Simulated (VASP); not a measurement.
**SbAs: single point with PBE+D3(BJ)**

System: SbAs, a slab with vacuum.

```
As Sb
1.0
     3.83000    0.00000    0.00000
    -1.91500    3.31688    0.00000
     0.00000    0.00000   28.00000
As Sb
1 1
Direct
  0.33333 0.66667 0.51162
  0.66667 0.33333 0.48838
```

- Program: VASP 6.6.1
- Task: single point
- Functional: PBE
- Dispersion: D3(BJ)
- Potentials or basis: VASP PAW PBE potentials, release 64 (As, Sb)
- Cutoff: 400 eV
- k mesh: 9 × 9 × 1
- Occupations: gaussian, width 0.02 eV
- Spin: no spin polarisation

```json
{
 "Largest force": "5.342 eV/Å",
 "Band gap on the k mesh": "zero (bands 5 and 6 overlap by 0.94 eV)",
 "Dispersion energy per atom": "-0.233 eV"
}
```

Forces in eV/Å, atoms in the order of the input:
```
As   0.000  0.000  5.342
Sb   0.000  0.000 -5.342
```

Levels at points of the mesh, in eV from the Fermi level:
```csv
k point,band 1,band 2,band 3,band 4,band 5,band 6,band 7,band 8,band 9,band 10
"(0.00, 0.00, 0.00)",-15.83,-6.01,-3.57,-3.57,-1.58,0.86,1.63,1.63,3.56,3.89
```

It took 78 s on 1 thread of Intel Xeon 8481C, on a shared host, peak memory 0.39 GiB.

Caveat: spin-orbit coupling is left out, which moves the levels of the heavy elements.
